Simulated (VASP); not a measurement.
A run of VASP 6.6.1:

INCAR

```
PREC     = Accurate       # precision mode
ENCUT    = 500            # plane-wave cutoff, eV
EDIFF    = 1E-7           # SCF threshold, eV
ISMEAR   = -1             # smearing method
SIGMA    = 0.15           # smearing width, eV
LREAL    = F              # projectors in reciprocal space
LASPH    = T              # aspherical terms in the spheres
NELM     = 120            # most SCF steps
ALGO     = Normal         # electronic algorithm
ISIF     = 3              # what is computed and relaxed
LWAVE    = F              # write WAVECAR
LCHARG   = F              # write CHGCAR
GGA      = CA             # functional
IBRION   = 2              # ionic algorithm
NSW      = 80             # ionic steps
EDIFFG   = -0.001         # ionic threshold
GGA_COMPAT= F            
NELMIN   = 4
```

Contents of KPOINTS:

```
Automatic mesh
0
Gamma
  14 14 14
```

File POSCAR:

```
ZrS
1.0
    0.0000000000      2.5845856158      2.5845856158
    2.5845856158      0.0000000000      2.5845856158
    2.5845856158      2.5845856158      0.0000000000
Zr S
1 1
Direct
    0.0000000000      0.0000000000      0.0000000000
    0.5000000000      0.5000000000      0.5000000000
```

Potentials or basis: VASP PAW LDA potentials, release 64 (Zr_sv, S).

Run with:

```bash
$ cat potpaw_LDA.64/Zr_sv/POTCAR potpaw_LDA.64/S/POTCAR > POTCAR
$ mpirun -np 1 vasp_std > vasp.out
```

Hardware: 1 thread of Intel(R) Xeon(R) Processor (Emerald Rapids), on a shared host.

Problem. Estimate the wall time of this run.

Solution. Run time: 2.1 min on 1 thread of Intel(R) Xeon(R) Processor (Emerald Rapids), on a shared host, peak memory 0.18 GiB. Counts: scf iterations 48, k points 104, ion steps 6.
